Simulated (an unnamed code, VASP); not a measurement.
**Sr: VASP beside the unnamed code**

INCAR

```
ALGO     = Normal         # electronic algorithm
EDIFF    = 1E-6           # SCF threshold, eV
ENCUT    = 520            # plane-wave cutoff, eV
ISIF     = 2              # what is computed and relaxed
ISMEAR   = -1             # smearing method
LASPH    = T              # aspherical terms in the spheres
LCHARG   = F              # write CHGCAR
LREAL    = F              # projectors in reciprocal space
LWAVE    = F              # write WAVECAR
NBANDS   = 17             # bands
NELM     = 100            # most SCF steps
PREC     = Accurate       # precision mode
SIGMA    = 0.1            # smearing width, eV
```

The input KPOINTS:

```
k-points
0
Gamma
  7 7 7
```

File POSCAR:

```
Sr
1.0
    0.0000000000      4.6651928478      4.6651928478
    4.6651928478      0.0000000000      4.6651928478
    4.6651928478      4.6651928478      0.0000000000
Sr
2
Direct
    0.1250000000      0.1250000000      0.1250000000
    0.8750000000      0.8750000000      0.8750000000
```

Input for the unnamed code:

```yaml
crystal:
  lattice:
    - [0.0, 4.6651928478, 4.6651928478]
    - [4.6651928478, 0.0, 4.6651928478]
    - [4.6651928478, 4.6651928478, 0.0]
  atoms:
    - { symbol: Sr, position: [0.125, 0.125, 0.125] }
    - { symbol: Sr, position: [0.875, 0.875, 0.875] }
hamiltonian:
  xc: lda
  pseudopotentials:
    kind: paw
    paw:
      Sr: "pseudopotentials/Sr.paw"
basis:
  ecutwfc: 420
  fft_grid_basis: typed
kpoints:
  mp_grid: { grid: [7, 7, 7], shift: [0, 0, 0] }
magnetization:
  spin_polarized: false
scf:
  occupations: { method: fermi_dirac, width: 0.1 }
  lower_state_search: "off"
output:
  stress: true
```

Alike in both runs: task single point; functional LDA; k mesh 7 × 7 × 7; occupations fermi-dirac, width 0.1 eV; no spin polarisation.

|  | VASP | unnamed code |
| --- | --- | --- |
| version | VASP 6.6.1 | unnamed code |
| potentials or method | VASP PAW LDA potentials, release 64 (Sr_sv) | plane waves (420 eV) with PAW, scalar-relativistic |
| plane-wave cutoff (eV) | 520 | 420 |
| valence electrons in the cell | 20 | 20 |

|  | VASP | unnamed code | unnamed code less VASP |
| --- | --- | --- | --- |
| pressure (GPa) | -0.1 | -0.1 | +0.01 |

The unnamed code warns that its potentials were made for another functional, while VASP's fit it. LDA's correlation is that of Perdew and Zunger in VASP and of Perdew and Wang (1992) in the unnamed code.

Time and hardware:

- unnamed code: 2.8 s of wall time on 2 threads of an Intel Xeon Platinum 8259CL (Skylake/Cascade Lake), started by `dft run input.yaml --threads 2 --pin off --max-ram 5120MiB --backend cpu --events-out ev --progress --plain --runs-dir out`.

Each run was timed once on a shared host, so it is rough. A time includes anything else that the run computed. The unnamed code was a development build. These times show the scale of the cost.
